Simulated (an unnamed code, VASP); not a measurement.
## La: VASP beside the unnamed code

File INCAR:

```
ALGO = Normal
EDIFF = 1E-6
ENCUT = 520
GGA_COMPAT = F
ISIF = 2
ISMEAR = -1
LASPH = T
LCHARG = T
LMAXMIX = 6
LORBIT = 11
LORBMOM = T
LREAL = F
LSORBIT = T
LVHAR = T
LWAVE = F
MAGMOM = 0 0 0 0 0 0
NBANDS = 34
NELM = 150
PREC = Accurate
SIGMA = 0.1
```

The input KPOINTS:

```
k-points
0
Gamma
  8 8 8
```

Contents of POSCAR:

```
La
1.0
    0.0000000000      3.2584993195      3.2584993195
    3.2584993195      0.0000000000      3.2584993195
    3.2584993195      3.2584993195      0.0000000000
La
2
Direct
    0.1250000000      0.1250000000      0.1250000000
    0.8750000000      0.8750000000      0.8750000000
```

Input for the unnamed code:

```yaml
crystal:
  lattice:
    - [0.0, 3.2584993195, 3.2584993195]
    - [3.2584993195, 0.0, 3.2584993195]
    - [3.2584993195, 3.2584993195, 0.0]
  atoms:
    - { symbol: La, position: [0.125, 0.125, 0.125] }
    - { symbol: La, position: [0.875, 0.875, 0.875] }
hamiltonian:
  xc: lda
  pseudopotentials:
    kind: paw_fr
    paw:
      La: "pseudopotentials/La.paw"
basis:
  ecutwfc: 420
  fft_grid_basis: typed
kpoints:
  mp_grid: { grid: [8, 8, 8], shift: [0, 0, 0] }
magnetization:
  noncollinear: true
  spin_orbit: true
scf:
  occupations: { method: fermi_dirac, width: 0.1 }
output:
  write_density: true
  write_potential: true
  elf: true
  volumetric_format: npy
```

Alike in both runs: task single point; functional LDA; k mesh 8 × 8 × 8; occupations fermi-dirac, width 0.1 eV; non-collinear spin, spin-orbit coupling.

```csv
,VASP,unnamed code
version,VASP 6.6.1,unnamed code
potentials or method,"VASP PAW LDA potentials, release 64 (La), cutoff 520 eV","plane waves (420 eV) with PAW, fully relativistic with spin-orbit coupling"
valence electrons in the cell,22,22
```

```csv
,VASP,unnamed code,unnamed code less VASP
net moment per atom (μB),0.00,0.00,0.000
```

LDA's correlation is that of Perdew and Zunger in VASP and of Perdew and Wang (1992) in the unnamed code.
